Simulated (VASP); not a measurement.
# Rh (R-3m) in VASP: notebook

Runs on Rh. Level: PBEsol. Tasks: single point, relaxation of cell and atoms.

Program: VASP 6.6.1. These are calculated values, not measurements. Logs are shortened: lines on timing, memory, paths and dates and some standing lists are left out, and cuts for length are marked.

### 1 The cell of the first run

It takes space group R-3m (No. 166, trigonal). Conventional cell: a = 3.298 Å, b = 3.298 Å, c = 9.175 Å, α = 90.00°, β = 90.00°, γ = 120.00°. Rh (site symmetry 3m) has 6 Rh at 2.21 to 2.72 Å within 2.9 Å.

### 2 Single point, PBEsol

File INCAR:

```
SYSTEM = Rh
PREC = Accurate
ENCUT = 500
EDIFF = 1E-6
ISMEAR = 0
SIGMA = 0.1
LREAL = .FALSE.
LASPH = .TRUE.
NELM = 120
ALGO = Normal
ISIF = 2
LWAVE = .FALSE.
LCHARG = .FALSE.
GGA = PS
NBANDS = 22
GGA_COMPAT = .FALSE.
```

File KPOINTS:

```
Automatic mesh
0
G
  6 6 6
  0 0 0
```

File POSCAR:

```
Rh
1.0
    1.6491597053      0.9521427998      3.0581689506
   -1.6491597053      0.9521427998      3.0581689506
    0.0000000000     -1.9042855996      3.0581689506
Rh
2
Direct
    0.2275400000      0.2275400000      0.2275400000
    0.7724600000      0.7724600000      0.7724600000
```

Potentials or basis: VASP PAW PBE potentials, release 64 (Rh_pv).

On the command line:

```
cat potpaw_PBE.64/Rh_pv/POTCAR > POTCAR
mpirun -np 1 vasp_std > vasp.out
```

OUTCAR:

```text
SYSTEM = Rh
   PREC = Accurate
   ENCUT = 500
   EDIFF = 1E-6
   ISMEAR = 0
   LREAL = .FALSE.
   LASPH = .TRUE.
   NELM = 120
   ISIF = 2
   GGA = PS

 ion  position               nearest neighbor table
   1  0.228  0.228  0.228-   2 2.21   2 2.21   2 2.21   2 2.72   2 2.72   2 2.72
   2  0.772  0.772  0.772-   1 2.21   1 2.21   1 2.21   1 2.72   1 2.72   1 2.72

  LATTYP: Found a trigonal (rhomboedric) cell.
 ALAT       =     3.6025964214
 COS(alpha) =     0.5808936905

  Lattice vectors:

 A1 = (   1.6491597053,   0.9521427998,   3.0581689506)
 A2 = (  -1.6491597053,   0.9521427998,   3.0581689506)
 A3 = (   0.0000000000,  -1.9042855996,   3.0581689506)

Analysis of symmetry for initial positions (statically):
=====================================================================
 Subroutine PRICEL returns:
 Original cell was already a primitive cell.

 Routine SETGRP: Setting up the symmetry group for a
 trigonal (rhombohedral) supercell.

 Subroutine GETGRP returns: Found 12 space group operations
 (whereof 12 operations were pure point group operations)
 out of a pool of 12 trial point group operations.

The static configuration has the point symmetry D_3d.

Analysis of symmetry for dynamics (positions and initial velocities):
=====================================================================
 Subroutine PRICEL returns:
 Original cell was already a primitive cell.

 Routine SETGRP: Setting up the symmetry group for a
 trigonal (rhombohedral) supercell.

 Subroutine GETGRP returns: Found 12 space group operations
 (whereof 12 operations were pure point group operations)
 out of a pool of 12 trial point group operations.

The dynamic configuration has the point symmetry D_3d.

 Subroutine INISYM returns: Found 12 space group operations
 (whereof 12 operations are pure point group operations),
 and found     1 'primitive' translations

----------------------------------------------------------------------------------------

                                     Primitive cell

  volume of cell :      28.8123

  direct lattice vectors                    reciprocal lattice vectors
     1.649159705  0.952142800  3.058168951     0.303184706  0.175043771  0.108997684
    -1.649159705  0.952142800  3.058168951    -0.303184706  0.175043771  0.108997684
     0.000000000 -1.904285600  3.058168951     0.000000000 -0.350087543  0.108997684

  length of vectors
     3.602596421  3.602596421  3.602596421     0.366663037  0.366663037  0.366663037

  position of ions in fractional coordinates (direct lattice)
     0.227540000  0.227540000  0.227540000
     0.772460000  0.772460000  0.772460000

  ion indices of the primitive-cell ions
   primitive index   ion index
                 1           1
                 2           2

----------------------------------------------------------------------------------------

 KPOINTS: Automatic mesh

Automatic generation of k-mesh.
 Grid dimensions read from file:
 generate k-points for:    6    6    6

 Generating k-lattice:

  Cartesian coordinates                     Fractional coordinates (reciprocal lattice)
     0.050530784  0.029173962  0.018166281     0.166666667 -0.000000000  0.000000000
    -0.050530784  0.029173962  0.018166281    -0.000000000  0.166666667  0.000000000
     0.000000000 -0.058347924  0.018166281     0.000000000  0.000000000  0.166666667

  Length of vectors
     0.061110506  0.061110506  0.061110506

  Shift w.r.t. Gamma in fractional coordinates (k-lattice)
     0.000000000  0.000000000  0.000000000

 Subroutine IBZKPT returns following result:
 ===========================================

 Found     32 irreducible k-points:

 Following reciprocal coordinates:
            Coordinates               Weight
  0.000000  0.000000  0.000000      1.000000
  0.166667 -0.000000  0.000000      6.000000
  0.333333 -0.000000  0.000000      6.000000
  0.500000 -0.000000  0.000000      3.000000
  0.166667  0.166667  0.000000      6.000000
  0.333333  0.166667  0.000000     12.000000
[... 16 lines left out ...]
  0.500000  0.500000  0.166667      6.000000
 -0.333333  0.500000  0.166667     12.000000
 [... further k-points ...]
   k-points           NKPTS =     32   k-points in BZ     NKDIM =     32   number of bands    NBANDS=     22
   number of dos      NEDOS =    301   number of ions     NIONS =      2
   total plane-waves  NPLWV =  21952
   dimension x,y,z NGX =    28 NGY =   28 NGZ =   28
   dimension x,y,z NGXF=    56 NGYF=   56 NGZF=   56
   ions per type =               2
   NGX,Y,Z   is equivalent  to a cutoff of  12.92, 12.92, 12.92 a.u.
   NGXF,Y,Z  is equivalent  to a cutoff of  25.84, 25.84, 25.84 a.u.
 SYSTEM =  Rh
   PREC   = accura    normal or accurate (medium, high low for compatibility)
   ISTART =      0    job   : 0-new  1-cont  2-samecut
   ICHARG =      2    charge: 1-file 2-atom 10-const
   ISPIN  =      1    spin polarized calculation?
   LNONCOLLINEAR =      F non collinear calculations
   LSORBIT =      F    spin-orbit coupling
   LASPH  =      T    aspherical Exc in radial PAW
   ENCUT  =  500.0 eV  36.75 Ry    6.06 a.u.   6.57  6.57  6.57*2*pi/ulx,y,z
   NELM   =    120;   NELMIN=  2; NELMDL= -5     # of ELM steps
   EDIFF  = 0.1E-05   stopping-criterion for ELM
   LREAL  =      F    real-space projection
   EDIFFG = 0.1E-04   stopping-criterion for IOM
   NSW    =      0    number of steps for IOM
   IBRION =     -1    ionic relax: 0-MD 1-quasi-New 2-CG
   NFREE  =      0    steps in history (QN), initial steepest desc. (CG)
   ISIF   =      2    stress and relaxation
   ISYM   =      2    0-nonsym 1-usesym 2-fastsym
   POTIM  = 0.5000    time-step for ionic-motion
   TEBEG  =    0.0;   TEEND  =   0.0 temperature during run
   PSTRESS=    0.0 pullay stress
   NELECT =      30.0000    total number of electrons
   NUPDOWN=      -1.0000    fix difference up-down
   EMIN   =  10.00;   EMAX   =-10.00  energy-range for DOS
   EFERMI =   0.00;   METHOD = LEGACY
   ISMEAR =     0;   SIGMA  =   0.10  broadening in eV -4-tet -1-fermi 0-gaus
   EFERMI_NEDOS =   21; number of points for ismear=-14 and -15
   IALGO  =     38    algorithm
   IMIX   =      4    mixing-type and parameters
     AMIX     =   0.40;   BMIX     =  1.00
     AMIX_MAG =   1.60;   BMIX_MAG =  1.00
  volume/ion in A,a.u.               =      14.41        97.22
  Fermi-wavevector in a.u.,A,eV,Ry     =   1.659292  3.135607 37.460226  2.753249
  Thomas-Fermi vector in A             =   2.746726
   LORBIT       =      0    0 simple, 1 ext, 2 COOP (PROOUT), +10 PAW based schemes
   GGA     = PS    functional components
   LHFCALC =     F    Hartree Fock is set to
   AEXX    =    0.0000 exact exchange contribution
   IVDW    =     0    specifies the selected vdW correction
   LEPSILON=     F    determine dielectric tensor
   LRPA    =     F    only Hartree local field effects (RPA)
 non-spin polarized calculation
 Gauss-broadening in eV      SIGMA  =   0.10
  energy-cutoff  :      500.00
  volume of cell :       28.81
 maximum number of plane-waves:       742
 NGX is ok and might be reduce to    28
   NGX = 13   NGY = 13   NGZ = 13

 number of electron      30.0000002 magnetization

 Free energy of the ion-electron system (eV)
  ---------------------------------------------------
  ext. energy  EPLUGINS =         0.00000000
  ---------------------------------------------------
  free energy    TOTEN  =       -13.30353695 eV

  energy without entropy =      -13.28663048  energy(sigma->0) =      -13.29508372

 E-fermi :  11.3329     XC(G=0): -13.7187

 val. band max:       11.3032225557   @ k =   0.5000   0.1667   0.1667
 cond. band min:      11.3488800728   @ k =   0.5000   0.5000   0.3333
 fundamental gap:      0.0456575171
 Fermi energy:        11.3328916201

 k-point     1 :       0.0000    0.0000    0.0000
  band No.  band energies     occupation
      1     -36.2120      2.00000
      2     -36.2120      2.00000
      3     -35.9694      2.00000
      4     -35.1596      2.00000
      5     -35.0812      2.00000
      6     -35.0812      2.00000
[... 14 lines left out ...]
     21      25.9478      0.00000
     22      27.4469      0.00000

 k-point     2 :       0.1667   -0.0000    0.0000
  band No.  band energies     occupation
      1     -36.2281      2.00000
      2     -36.2259      2.00000
      3     -35.9831      2.00000
      4     -35.1641      2.00000
      5     -35.0788      2.00000
      6     -35.0757      2.00000
[... 14 lines left out ...]
     21      26.0403      0.00000
     22      27.8475      0.00000

 k-point     3 :       0.3333   -0.0000    0.0000
  band No.  band energies     occupation
      1     -36.2609      2.00000
      2     -36.2529      2.00000
      3     -36.0070      2.00000
      4     -35.2027      2.00000
      5     -35.0654      2.00000
      6     -35.0464      2.00000
[... 14 lines left out ...]
     21      25.6426      0.00000
     22      27.3766      0.00000

 k-point     4 :       0.5000   -0.0000    0.0000
  band No.  band energies     occupation
      1     -36.2772      2.00000
      2     -36.2661      2.00000
      3     -36.0185      2.00000
      4     -35.2249      2.00000
      5     -35.0605      2.00000
      6     -35.0278      2.00000
[... 14 lines left out ...]
     21      25.1820      0.00000
     22      27.5613      0.00000

 k-point     5 :       0.1667    0.1667    0.0000
  band No.  band energies     occupation
      1     -36.2566      2.00000
      2     -36.2141      2.00000
      3     -35.9827      2.00000
      4     -35.1871      2.00000
      5     -35.0762      2.00000
      6     -35.0433      2.00000
[... 14 lines left out ...]
     21      25.5584      0.00000
     22      25.6893      0.00000

 k-point     6 :       0.3333    0.1667    0.0000
  band No.  band energies     occupation
      1     -36.3023      2.00000
      2     -36.2533      2.00000
      3     -36.0345      2.00000
      4     -35.1698      2.00000
      5     -35.0408      2.00000
      6     -35.0148      2.00000
[... 14 lines left out ...]
     21      23.5856      0.00000
     22      28.1184      0.00000

 k-point     7 :       0.5000    0.1667    0.0000
  band No.  band energies     occupation
      1     -36.3498      2.00000
      2     -36.2642      2.00000
      3     -36.0908      2.00000
      4     -35.1469      2.00000
      5     -35.0139      2.00000
      6     -35.0009      2.00000
[... 324 lines left out ...]
      6     -34.9523      2.00000
[... 14 lines left out ...]
     21      25.8917      0.00000
     22      28.3789      0.00000

 k-point    21 :      -0.3333    0.3333    0.1667
  band No.  band energies     occupation
      1     -36.4016      2.00000
      2     -36.3423      2.00000
      3     -36.0868      2.00000
      4     -35.1608      2.00000
      5     -34.9500      2.00000
      6     -34.9208      2.00000
[... 14 lines left out ...]
     21      26.2703      0.00000
     22      28.1099      0.00000

 k-point    22 :      -0.1667    0.3333    0.1667
  band No.  band energies     occupation
      1     -36.3921      2.00000
      2     -36.2736      2.00000
      3     -36.1493      2.00000
      4     -35.0845      2.00000
      5     -35.0090      2.00000
      6     -34.9451      2.00000
[... 14 lines left out ...]
     21      24.9278      0.00000
     22      27.0208      0.00000

 k-point    23 :       0.5000    0.5000    0.1667
  band No.  band energies     occupation
      1     -36.4075      2.00000
      2     -36.3273      2.00000
      3     -36.1186      2.00000
      4     -35.0911      2.00000
      5     -34.9899      2.00000
      6     -34.9012      2.00000
[... 14 lines left out ...]
     21      25.4097      0.00000
     22      27.4292      0.00000

 k-point    24 :      -0.3333    0.5000    0.1667
  band No.  band energies     occupation
      1     -36.4490      2.00000
      2     -36.3659      2.00000
      3     -36.1346      2.00000
      4     -35.1069      2.00000
      5     -34.9303      2.00000
      6     -34.8671      2.00000
[... 14 lines left out ...]
     21      25.7379      0.00000
     22      28.5190      0.00000

 [... further k-points ...]
[... 5 lines left out ...]
  --------------------------------------------------------------------------------------
  -------------------------------------------------------------------------------------
  Total       10.0008405     10.0008405      4.7941361      0.0000000     -0.0000000      0.0000000
  in kB      556.1213361    556.1213362    266.5897277      0.0000000     -0.0000000      0.0000000
  external PRESSURE =     459.6108000 kB  Pullay stress =       0.0000000 kB

 VOLUME and BASIS-vectors are now :
 -----------------------------------------------------------------------------
  energy-cutoff  :      500.00
  volume of cell :       28.81
      direct lattice vectors                 reciprocal lattice vectors
     1.649159705  0.952142800  3.058168951     0.303184706  0.175043771  0.108997684
    -1.649159705  0.952142800  3.058168951    -0.303184706  0.175043771  0.108997684
     0.000000000 -1.904285600  3.058168951     0.000000000 -0.350087543  0.108997684

 POSITION                                       TOTAL-FORCE (eV/Angst)
 -----------------------------------------------------------------------------------
      0.00000      0.00000      2.08757         0.000000      0.000000      5.204375
      0.00000      0.00000      7.08694         0.000000     -0.000000     -5.204375
 -----------------------------------------------------------------------------------
    total drift:                               -0.000000      0.000000     -0.000000

  FREE ENERGIE OF THE ION-ELECTRON SYSTEM (eV)
  ---------------------------------------------------
  free  energy   TOTEN  =       -13.3035369513 eV

  energy  without entropy=      -13.2866304837  energy(sigma->0) =      -13.29508372
```

Wall time 9.9 s (1 thread of Intel Xeon 6975P-C (Granite Rapids), shared host); peak memory 0.15 GiB.

Results:

* Free energy: -13.3035 eV
* Pressure: 46.0 GPa
* Largest force: 5.204 eV/Å
* Band gap on the k mesh: zero (band 15 reaches 12.09 eV, above the bottom of band 16 at 10.87 eV)

Forces on the atoms (eV/Å):
```
Rh   0.000  0.000  5.204
Rh   0.000  0.000 -5.204
```

Caveat: the k points lie up to 0.38 Å⁻¹ apart; the PAW data sets were made with another functional, which shifts forces and pressure a little.

### 3 Relaxation of cell and atoms, PBEsol

File INCAR:

```
ALGO = Normal ; EDIFF = 1E-7
EDIFFG = -0.04 ; ENCUT = 500
GGA = PS ; GGA_COMPAT = False
IBRION = 2 ; ISIF = 3
ISMEAR = 0 ; LASPH = True
LCHARG = False ; LREAL = False
LWAVE = False ; NELM = 120
NELMIN = 4 ; NSW = 90
PREC = Accurate ; SIGMA = 0.1
```

File KPOINTS:

```
k-points
0
Gamma
  9 9 9
```

File POSCAR:

```
Rh
1.0
    1.4365265516      0.8293789913      1.8550285964
   -1.4365265516      0.8293789913      1.8550285964
    0.0000000000     -1.6587579825      1.8550285964
Rh
1
Direct
    0.0000000000      0.0000000000      0.0000000000
```

Potentials or basis: VASP PAW PBE potentials, release 64 (Rh_pv).

On the command line:

```
cat potpaw_PBE.64/Rh_pv/POTCAR > POTCAR
mpirun -np 1 vasp_std > vasp.out
```

Run time: 27 s. Hardware: 1 thread of Intel Xeon 6975P-C (Granite Rapids), shared host; peak memory 0.14 GiB.

The run converged. Its results:

```yaml
Free_energy: -8.1314 eV
Relaxed_volume: 13.49 Å³/atom
Relaxed_cell: a = 2.670 Å, b = 2.670 Å, c = 2.670 Å, α = 60.08°, β = 60.08°, γ = 60.08°
Space_group_after_relaxing_to_0.05_Å: Fm-3m (No. 225)
Energy_gained_by_relaxing: 633.0 meV/atom
Ionic_steps: 8
Pressure_after_relaxing: -0.1 GPa
```

The path:
```tsv
step	energy change (eV)	largest force (eV/Å)	pressure (GPa)	volume (Å³)
1	0.0000	0.0000	24.94	13.26
2	-0.0509	0.0000	-37.80	17.15
3	-0.4151	0.0000	-22.85	15.12
4	-0.2337	0.0000	34.09	12.66
5	-0.6081	0.0000	-10.70	14.04
6	-0.5745	0.0000	20.16	12.74
7	-0.6330	0.0000	-0.37	13.50
8	-0.6330	0.0000	-0.08	13.49
```

Final structure:
```cif
data_structure
_symmetry_space_group_name_H-M 'P 1'
_symmetry_Int_Tables_number 1
_cell_length_a 2.6703
_cell_length_b 2.6703
_cell_length_c 2.6703
_cell_angle_alpha 60.080
_cell_angle_beta 60.080
_cell_angle_gamma 60.080
_cell_volume 13.49
loop_
_atom_site_label
_atom_site_type_symbol
_atom_site_fract_x
_atom_site_fract_y
_atom_site_fract_z
_atom_site_occupancy
Rh1 Rh 0.00000 0.00000 0.00000 1
```

Levels at points of the mesh, in eV from the Fermi level:
```
           k point  band 5  band 6  band 7  band 8  band 9  band 10
(0.00, 0.00, 0.00)   -3.12   -3.12   -3.10   -0.95   -0.95    16.01
```

Caveat: the PAW data sets were made with another functional, which shifts forces and pressure a little.
